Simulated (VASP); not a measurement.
Mg9O8 (a cell with a defect), 17 atoms in the cell. The cell holds a defect, 17 atoms: a = 5.678 Å, b = 5.678 Å, c = 5.678 Å, α = 60.00°, β = 60.00°, γ = 60.00°. 

| Quantity | Value |
| --- | --- |
| Program | VASP 6.6.1 |
| Task | single point |
| Functional | PBE |
| Potentials or basis | VASP PAW PBE potentials, release 64 (Mg, O) |
| Cutoff | 520 eV |
| k mesh | 3 × 3 × 3 |
| Occupations | gaussian, width 0.02 eV |
| Spin | no spin polarisation |
| Dipole correction | no |
| Further INCAR settings | ALGO = Normal; EDIFF = 1e-06; NBANDS = 47 |

Potentials or basis: VASP PAW PBE potentials, release 64 (Mg, O).

Run with:

```console
$ cat potpaw_PBE.64/Mg/POTCAR potpaw_PBE.64/O/POTCAR > POTCAR
$ mpirun -np 1 vasp_std > vasp.out
```

Hardware: 1 thread of Intel Xeon 8481C, on a shared host.

Question: Estimate the wall time of this run.

Answer: It took 110 s on 1 thread of Intel Xeon 8481C, with other jobs on the host, peak memory 0.28 GiB. Counts: scf iterations 15, k points 14.
